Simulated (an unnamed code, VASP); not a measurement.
**One calculation of TiSn5, two programs**

```xyz
6
Lattice="5.9162 0.0000 0.0000 -2.9581 5.1236 0.0000 0.0000 0.0000 4.8886" Properties=species:S:1:pos:R:3 pbc="T T T"
Ti    0.0000    0.0000    0.0000
Sn    0.0000    3.4157    0.0000
Sn    2.9581    1.7079    0.0000
Sn    2.9581    0.0000    2.4443
Sn    1.4791    2.5618    2.4443
Sn   -1.4791    2.5618    2.4443
```

Change from the starting cell: species swapped into the EuAg5 type (P6/mmm, No. 191).

Alike in both runs: task relaxation of cell and atoms; functional PBE; k mesh 3 × 3 × 4; occupations gaussian, width 0.1 eV; no spin polarisation.

|  | VASP | unnamed code |
| --- | --- | --- |
| version | VASP 6.6.1 | unnamed code |
| potentials or method | VASP PAW PBE potentials, release 64 (Ti_sv, Sn_d) | scalar-relativistic, plane waves, PAW |
| plane-wave cutoff (eV) | 600 | 420 |
| valence electrons in the cell | 82 | 82 |

The unnamed code gave:

- gap on the k mesh at the Fermi level, each at its own relaxed structure (eV): none
- relaxed volume (Å³/atom): 28.74
- relaxed length of the cell vector where the two differ most in proportion (Å): 6.046

**Question.** What did VASP give for the same quantities?

**Answer.** gap on the k mesh at the Fermi level, each at its own relaxed structure (eV): none; relaxed volume (Å³/atom): 28.70; relaxed length of the cell vector where the two differ most in proportion (Å): 6.041.

A gap of «none» marks a metal or a gap that the smearing closes.

The k mesh is coarse, so the values compare programs but aren't converged. Noted on VASP's run: the volume moved by over 15 %.

Time and hardware:

|  | VASP | unnamed code |
| --- | --- | --- |
| wall time | not given | 30 s |
| run on | 1 core | 1 thread |
| processor | Intel Xeon 8259CL | Arm Neoverse V2 |
| launch command | `mpirun -np 1 vasp_std > vasp.out` | `dft run input.yaml --threads 1 --pin off --max-ram 2560MiB --backend cpu --events-out ev --progress --plain --runs-dir out` |

Each run was timed once on a shared host, so it is rough. The unnamed code's time covers its whole relaxation, of 6 steps. The unnamed code was a development build.
